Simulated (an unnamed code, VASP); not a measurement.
## Co4F: VASP beside the unnamed code

File INCAR:

```
SYSTEM = Co4F
ALGO     = Normal         ! electronic algorithm
EDIFF    = 1E-6           ! SCF threshold, eV
EDIFFG   = -0.04          ! ionic threshold
ENCUT    = 600            ! plane-wave cutoff, eV
GGA      = PE             ! functional
IBRION   = 2              ! ionic algorithm
ISIF     = 3              ! what is computed and relaxed
ISMEAR   = 0              ! smearing method
ISPIN    = 2              ! spin polarisation
LASPH    = .TRUE.         ! aspherical terms in the spheres
LCHARG   = .FALSE.        ! write CHGCAR
LMAXMIX  = 4              ! l up to which the mixer works
LORBIT   = 11             ! projections on sites
LREAL    = .FALSE.        ! projectors in reciprocal space
LWAVE    = .FALSE.        ! write WAVECAR
MAGMOM   = 3 3 3 3 0      ! initial moments
NELM     = 150            ! most SCF steps
NSW      = 90             ! ionic steps
PREC     = Accurate       ! precision mode
SIGMA    = 0.1            ! smearing width, eV
```

File KPOINTS:

```
k-points
0
G
  6 6 4
  0 0 0
```

File POSCAR:

```
Co4F
1.0
    4.0176483000      0.0000000000      0.0000000000
   -2.0088241500      3.4793854900      0.0000000000
    0.0000000000      0.0000000000      4.6686113100
Co F
4 1
Direct
    0.5000000000      0.0000000000      0.5000000000
    0.0000000000      0.5000000000      0.5000000000
    0.5000000000      0.5000000000      0.5000000000
    0.0000000000      0.0000000000      0.0000000000
    0.0000000000      0.0000000000      0.5000000000
```

Input for the unnamed code:

```yaml
crystal:
  lattice:
    - [4.0176483, 0.0, 0.0]
    - [-2.00882415, 3.47938549, 0.0]
    - [0.0, 0.0, 4.66861131]
  atoms:
    - { symbol: Co, position: [0.5, 0.0, 0.5], spin: 3.0 }
    - { symbol: Co, position: [0.0, 0.5, 0.5], spin: 3.0 }
    - { symbol: Co, position: [0.5, 0.5, 0.5], spin: 3.0 }
    - { symbol: Co, position: [0.0, 0.0, 0.0], spin: 3.0 }
    - { symbol: F, position: [0.0, 0.0, 0.5] }
basis:
  ecutwfc: 420
kpoints:
  mp_grid: { grid: [6, 6, 4] }
hamiltonian:
  xc: pbe
scf:
  occupations: { method: gaussian, width: 0.1 }
  lower_state_search: "off"
output:
  forces: true
  stress: true
  eigenvalues: true
  populations: true
magnetization:
  spin_polarized: true
relax:
  adjacent_minimum: "off"
  f_tol: 0.04
  max_steps: 70
  cell: { stress_tol: 0.4 }
```

Alike in both runs: task relaxation of cell and atoms; functional PBE; k mesh 6 × 6 × 4; occupations gaussian, width 0.1 eV; collinear spin.

|  | VASP | unnamed code |
| --- | --- | --- |
| version | VASP 6.6.1 | unnamed code |
| potentials or method | VASP PAW PBE potentials, release 64 (Co, F) | scalar-relativistic, plane waves, PAW |
| plane-wave cutoff (eV) | 600 | 420 |
| valence electrons in the cell | 43 | 75 |

VASP gave:

```
gap on the k mesh at the Fermi level, each at its own relaxed structure (eV)  : none
net moment per atom (μB)                                                      : 1.58
size of the moment on the site where the two differ most (μB)                 : 1.91
relaxed volume (Å³/atom)                                                      : 14.70
relaxed length of the cell vector where the two differ most in proportion (Å) : 4.775
```

Task: Which values does the unnamed code return?

Result: gap on the k mesh at the Fermi level, each at its own relaxed structure (eV): none; net moment per atom (μB): 1.60; size of the moment on the site where the two differ most (μB): 1.79; relaxed volume (Å³/atom): 14.79; relaxed length of the cell vector where the two differ most in proportion (Å): 4.794.

Site moments also hang on the region over which each program counts them. A gap of «none» marks a metal or a gap that the smearing closes. VASP's potentials hold 43 valence electrons a cell and the unnamed code's 75, so a difference there can come from the potentials and not from the codes.

Run times:

- unnamed code: 6.4 min of wall time on 1 thread of an Arm Neoverse N1, started by `dft run input.yaml --threads 1 --pin off --max-ram 2560MiB --backend cpu --events-out ev --progress --plain --runs-dir out`.

Each run was timed once on a host shared with other jobs, which can slow it. The unnamed code's time covers its whole relaxation, of 13 steps. The unnamed code was a development build. These times show the scale of the cost.
